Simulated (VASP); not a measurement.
# Hf2N (I4/mmm) in VASP: further runs

The runs below take Hf2N through single point, relaxation of cell and atoms, with PBE.

Program: VASP 6.6.1. These are calculated values, not measurements. Logs are shortened: lines on timing, memory, paths and dates and some standing lists are left out, and cuts for length are marked.

**1. The cell of the first run**

The structure is tetragonal, space group I4/mmm (No. 139). The conventional cell has a = 2.929 Å, b = 2.929 Å, c = 10.486 Å, α = 90.00°, β = 90.00°, γ = 90.00°. Hf (site symmetry 4mm) has 4 N at 2.49 Å and 9 Hf at 2.77 to 3.22 Å within 3.3 Å. Within 3.3 Å of N (site symmetry 4/mmm) lie 8 Hf at 2.49 Å and 4 N at 2.93 Å.

**2. Single point, PBE**

The input, INCAR:

```
SYSTEM = Hf2N
ALGO = Normal
EDIFF = 1E-7
ENCUT = 520
GGA = PE
ISIF = 2
ISMEAR = 0
LASPH = .True.
LCHARG = .True.
LELF = .True.
LREAL = .False.
LVHAR = .True.
LWAVE = .False.
NBANDS = 20
NELM = 100
PREC = Accurate
SIGMA = 0.1
```

The input, KPOINTS:

```
k-points
0
Gamma
  6 6 6
  0 0 0
```

The input, POSCAR:

```
Hf2N
1.0
   -1.4644639734      1.4644639734      5.2431649776
    1.4644639734     -1.4644639734      5.2431649776
    1.4644639734      1.4644639734     -5.2431649776
Hf N
2 1
Direct
    0.6322196660      0.6322196660      0.0000000000
    0.3677803340      0.3677803340      0.0000000000
    0.0000000000      0.0000000000      0.0000000000
```

Potentials or basis: VASP PAW PBE potentials, release 64 (Hf_pv, N).

Launch:

```console
$ cat potpaw_PBE.64/Hf_pv/POTCAR potpaw_PBE.64/N/POTCAR > POTCAR
$ mpirun -np 1 vasp_std > vasp.out
```

OUTCAR:

```text
SYSTEM = Hf2N
   EDIFF = 1E-7
   ENCUT = 520
   GGA = PE
   ISIF = 2
   ISMEAR = 0
   LASPH = .True.
   LREAL = .False.
   NELM = 100
   PREC = Accurate

 ion  position               nearest neighbor table
   1  0.632  0.632  0.000-   3 2.49   3 2.49   3 2.49   3 2.49   2 2.77   2 3.22   2 3.22   2 3.22
                             2 3.22
   2  0.368  0.368  0.000-   3 2.49   3 2.49   3 2.49   3 2.49   1 2.77   1 3.22   1 3.22   1 3.22
                             1 3.22
   3  0.000  0.000  0.000-   1 2.49   1 2.49   1 2.49   2 2.49   1 2.49   2 2.49   2 2.49   2 2.49

  LATTYP: Found a body centered tetragonal cell.
 ALAT       =     2.9289279468
 C/A-ratio  =     3.5802621798

  Lattice vectors:

 A1 = (  -1.4644639734,   1.4644639734,   5.2431649776)
 A2 = (   1.4644639734,  -1.4644639734,   5.2431649776)
 A3 = (   1.4644639734,   1.4644639734,  -5.2431649776)

Analysis of symmetry for initial positions (statically):
=====================================================================
 Subroutine PRICEL returns:
 Original cell was already a primitive cell.

 Routine SETGRP: Setting up the symmetry group for a
 body centered tetragonal supercell.

 Subroutine GETGRP returns: Found 16 space group operations
 (whereof 16 operations were pure point group operations)
 out of a pool of 16 trial point group operations.

The static configuration has the point symmetry D_4h.

Analysis of symmetry for dynamics (positions and initial velocities):
=====================================================================
 Subroutine PRICEL returns:
 Original cell was already a primitive cell.

 Routine SETGRP: Setting up the symmetry group for a
 body centered tetragonal supercell.

 Subroutine GETGRP returns: Found 16 space group operations
 (whereof 16 operations were pure point group operations)
 out of a pool of 16 trial point group operations.

The dynamic configuration has the point symmetry D_4h.

 Subroutine INISYM returns: Found 16 space group operations
 (whereof 16 operations are pure point group operations),
 and found     1 'primitive' translations

----------------------------------------------------------------------------------------

                                     Primitive cell

  volume of cell :      44.9791

  direct lattice vectors                    reciprocal lattice vectors
[... 81 lines left out ...]
   ISTART =      0    job   : 0-new  1-cont  2-samecut
   ICHARG =      2    charge: 1-file 2-atom 10-const
   ISPIN  =      1    spin polarized calculation?
   LNONCOLLINEAR =      F non collinear calculations
   LSORBIT =      F    spin-orbit coupling
   LASPH  =      T    aspherical Exc in radial PAW
   ENCUT  =  520.0 eV  38.22 Ry    6.18 a.u.  10.48 10.48 10.48*2*pi/ulx,y,z
   NELM   =    100;   NELMIN=  2; NELMDL= -5     # of ELM steps
   EDIFF  = 0.1E-06   stopping-criterion for ELM
   LREAL  =      F    real-space projection
   EDIFFG = 0.1E-05   stopping-criterion for IOM
   NSW    =      0    number of steps for IOM
   IBRION =     -1    ionic relax: 0-MD 1-quasi-New 2-CG
   NFREE  =      0    steps in history (QN), initial steepest desc. (CG)
   ISIF   =      2    stress and relaxation
   ISYM   =      2    0-nonsym 1-usesym 2-fastsym
   POTIM  = 0.5000    time-step for ionic-motion
   TEBEG  =    0.0;   TEEND  =   0.0 temperature during run
   PSTRESS=    0.0 pullay stress
   NELECT =      25.0000    total number of electrons
   NUPDOWN=      -1.0000    fix difference up-down
   EMIN   =  10.00;   EMAX   =-10.00  energy-range for DOS
   EFERMI =   0.00;   METHOD = LEGACY
   ISMEAR =     0;   SIGMA  =   0.10  broadening in eV -4-tet -1-fermi 0-gaus
   EFERMI_NEDOS =   21; number of points for ismear=-14 and -15
   IALGO  =     38    algorithm
   IMIX   =      4    mixing-type and parameters
     AMIX     =   0.40;   BMIX     =  1.00
     AMIX_MAG =   1.60;   BMIX_MAG =  1.00
  volume/ion in A,a.u.               =      14.99       101.18
  Fermi-wavevector in a.u.,A,eV,Ry     =   1.346019  2.543607 24.650590  1.811767
  Thomas-Fermi vector in A             =   2.473885
   LORBIT       =      0    0 simple, 1 ext, 2 COOP (PROOUT), +10 PAW based schemes
   GGA     = PE    functional components
   LHFCALC =     F    Hartree Fock is set to
   AEXX    =    0.0000 exact exchange contribution
   IVDW    =     0    specifies the selected vdW correction
   LEPSILON=     F    determine dielectric tensor
   LRPA    =     F    only Hartree local field effects (RPA)
 non-spin polarized calculation
 Gauss-broadening in eV      SIGMA  =   0.10
  energy-cutoff  :      520.00
  volume of cell :       44.98
 maximum number of plane-waves:      1232
 NGX is ok and might be reduce to    42
   NGX = 21   NGY = 21   NGZ = 21

 number of electron      25.0000000 magnetization

 Free energy of the ion-electron system (eV)
  ---------------------------------------------------
  ext. energy  EPLUGINS =         0.00000000
  ---------------------------------------------------
  free energy    TOTEN  =       -29.21946603 eV

  energy without entropy =      -29.20886245  energy(sigma->0) =      -29.21416424

 E-fermi :   6.1027     XC(G=0): -12.1226

 val. band max:        6.0573867720   @ k =   0.3333   0.1667   0.0000
 cond. band min:       6.1275709318   @ k =  -0.1667  -0.3333   0.1667
 fundamental gap:      0.0701841598
 Fermi energy:         6.1026904760

 k-point     1 :       0.0000    0.0000    0.0000
  band No.  band energies     occupation
      1     -25.0275      2.00000
      2     -24.0299      2.00000
      3     -24.0299      2.00000
      4     -24.0210      2.00000
      5     -24.0210      2.00000
      6     -23.8832      2.00000
[... 541 lines left out ...]
     19      11.5993      0.00000
     20      12.1218      0.00000

 [... further k-points ...]
[... 5 lines left out ...]
  --------------------------------------------------------------------------------------
  -------------------------------------------------------------------------------------
  Total       -0.2835316     -0.2835316     -0.3850280      0.0000000      0.0000000      0.0000000
  in kB      -10.0995289    -10.0995289    -13.7148779      0.0000000      0.0000000      0.0000000
  external PRESSURE =     -11.3046453 kB  Pullay stress =       0.0000000 kB

 VOLUME and BASIS-vectors are now :
 -----------------------------------------------------------------------------
  energy-cutoff  :      520.00
  volume of cell :       44.98
      direct lattice vectors                 reciprocal lattice vectors
    -1.464463973  1.464463973  5.243164978     0.000000000  0.341421851  0.095362248
     1.464463973 -1.464463973  5.243164978     0.341421851  0.000000000  0.095362248
     1.464463973  1.464463973 -5.243164978     0.341421851  0.341421851  0.000000000

 POSITION                                       TOTAL-FORCE (eV/Angst)
 -----------------------------------------------------------------------------------
      0.00000      0.00000      6.62966        -0.000000     -0.000000     -0.088840
      0.00000      0.00000      3.85667         0.000000      0.000000      0.088840
      0.00000      0.00000      0.00000        -0.000000     -0.000000     -0.000000
 -----------------------------------------------------------------------------------
    total drift:                               -0.000000      0.000000     -0.000000

  FREE ENERGIE OF THE ION-ELECTRON SYSTEM (eV)
  ---------------------------------------------------
  free  energy   TOTEN  =       -29.2194660291 eV

  energy  without entropy=      -29.2088624460  energy(sigma->0) =      -29.21416424
```

stdout:

```text
POSCAR found type information on POSCAR HfN
 POSCAR found :  2 types and       3 ions
 scaLAPACK will be used
 LDA part: xc-table for (Slater+PW92), standard interpolation
 POSCAR, INCAR and KPOINTS ok, starting setup
 FFT: planning ... GRIDC
 FFT: planning ... GRID_SOFT
 FFT: planning ... GRID
 WAVECAR not read
 entering main loop
```

It took 51 s on 1 thread of Intel Xeon Platinum 8488C (Sapphire Rapids), shared host; peak memory 0.25 GiB.

What came out:

```
Free energy   : -29.2195 eV
Pressure      : -1.1 GPa
Largest force : 0.089 eV/Å
```

Forces on the atoms (eV/Å):
```
Hf   0.000  0.000 -0.089
Hf   0.000  0.000  0.089
N    0.000  0.000  0.000
```

Caveat: the k points lie up to 0.51 Å⁻¹ apart; spin-orbit coupling is left out, which moves the levels of the heavy elements.

**3. Relaxation of cell and atoms, PBE**

This run uses another cell than the first one, of 15.67 Å³/atom, 1.045 times its volume.

The input, INCAR:

```
ALGO = Normal
EDIFF = 1E-6
EDIFFG = -0.04
ENCUT = 600
GGA = PE
IBRION = 2
ISIF = 3
ISMEAR = 0
LASPH = T
LCHARG = F
LREAL = F
LWAVE = F
NELM = 80
NSW = 90
PREC = Accurate
SIGMA = 0.1
```

The input, KPOINTS:

```
k-points
0
Gamma
  6 6 6
```

The input, POSCAR:

```
Hf2N
1.0
   -1.9279034249      1.9279034249      3.1619598588
    1.9279034249     -1.9279034249      3.1619598588
    1.9279034249      1.9279034249     -3.1619598588
Hf N
2 1
Direct
    0.5930000000      0.5930000000      0.0000000000
    0.4070000000      0.4070000000      0.0000000000
    0.0000000000      0.0000000000      0.0000000000
```

Potentials or basis: VASP PAW PBE potentials, release 64 (Hf_pv, N).

Launch:

```console
$ cat potpaw_PBE.64/Hf_pv/POTCAR potpaw_PBE.64/N/POTCAR > POTCAR
$ mpirun -np 1 vasp_std > vasp.out
```

It took 10 min on 1 thread of Intel Xeon Platinum 8488C (Sapphire Rapids), shared host; peak memory 0.24 GiB.

Results (log left out):

- Free energy: -27.1666 eV
- Relaxed volume: 22.95 Å³/atom
- Relaxed cell: a = 4.894 Å, b = 4.894 Å, c = 4.894 Å, α = 129.06°, β = 129.06°, γ = 74.91°
- Space group after relaxing (to 0.05 Å): I4/mmm (No. 139)
- Energy gained by relaxing: 36394.4 meV/atom
- Ionic steps: 28
- Pressure after relaxing: -0.2 GPa
- Largest force after relaxing: 0.026 eV/Å

Forces in eV/Å, atoms in the order of the input:
```
Hf   0.000  0.000  0.026
Hf   0.000  0.000 -0.026
N    0.000  0.000  0.000
```

Step by step:
| step | energy change (eV) | largest force (eV/Å) | pressure (GPa) | volume (Å³) |
| --- | --- | --- | --- | --- |
| 1 | 0.0000 | 350.1327 | 455.10 | 47.01 |
| 2 | 192.1435 | 18.9312 | -83.40 | 313.39 |
| 3 | 120.5124 | 0.3983 | -93.99 | 271.11 |
| 4 | 56.6701 | 1.4570 | -93.93 | 236.95 |
| 5 | 1451.2011 | 3794.5180 | 1156.80 | 146.24 |
| 6 | -108.2224 | 1.6655 | -3.51 | 59.29 |
| 7 | -108.2219 | 1.5453 | -3.63 | 59.04 |
| 8 | -107.1863 | 3.7468 | -3.89 | 53.04 |
| 9 | -108.3140 | 1.4141 | -2.18 | 58.45 |
| 10 | -108.1686 | 2.4582 | -4.17 | 55.75 |
| 11 | -108.3346 | 1.3401 | -2.47 | 57.83 |
| 12 | -108.3006 | 1.8712 | -3.59 | 56.79 |
| 13 | -108.3319 | 1.6273 | -3.13 | 57.35 |
| 14 | -108.3388 | 1.5556 | -2.95 | 57.56 |
| 15 | -108.6427 | 1.3450 | 17.27 | 54.91 |
| 16 | -108.8238 | 0.5087 | 7.98 | 55.87 |
| 17 | -108.8244 | 0.4244 | 8.54 | 55.81 |
| 18 | -109.0190 | 0.4496 | 3.13 | 61.40 |
| 19 | -109.0245 | 0.4543 | 2.38 | 62.56 |
| 20 | -109.0717 | 1.3501 | -3.62 | 65.95 |
| 21 | -109.0801 | 1.1155 | -2.07 | 64.97 |
| 22 | -109.1461 | 0.5943 | -0.54 | 65.47 |
| 23 | -109.1705 | 0.1244 | 1.00 | 65.92 |
| 24 | -109.1719 | 0.0035 | 1.44 | 66.05 |
| 25 | -109.1804 | 0.1289 | 0.17 | 67.54 |
| 26 | -109.1815 | 0.2000 | -0.53 | 68.43 |
| 27 | -109.1807 | 0.1932 | 0.27 | 69.32 |
| 28 | -109.1833 | 0.0262 | -0.18 | 68.84 |

Final structure:
```
Hf N
1.0
    -2.10465    2.10465    3.88534
     2.10465   -2.10465    3.88534
     2.10465    2.10465   -3.88534
Hf N
2 1
Direct
  0.75200 0.75200 0.00000
  0.24800 0.24800 0.00000
  0.00000 0.00000 0.00000
```

Levels at points of the mesh, in eV from the Fermi level:
```csv
k point,band 9,band 10,band 11,band 12,band 13,band 14,band 15,band 16
"(0.00, 0.00, 0.00)",-3.83,-3.69,-3.69,-2.08,-1.31,1.29,3.46,3.46
"(0.50, 0.00, 0.00)",-3.75,-3.08,-1.79,-1.09,0.61,0.89,1.24,1.81
"(0.50, 0.50, 0.00)",-4.03,-3.38,-1.95,-1.53,-0.01,0.86,1.66,2.03
"(0.50, 0.50, 0.50)",-3.61,-2.71,-2.71,-2.46,-1.16,-1.00,0.97,0.97
```

Caveat: the k points lie up to 0.35 Å⁻¹ apart in the final cell; the volume moved by over 15 % at a fixed basis, so the end points are rough; spin-orbit coupling is left out, which moves the levels of the heavy elements.
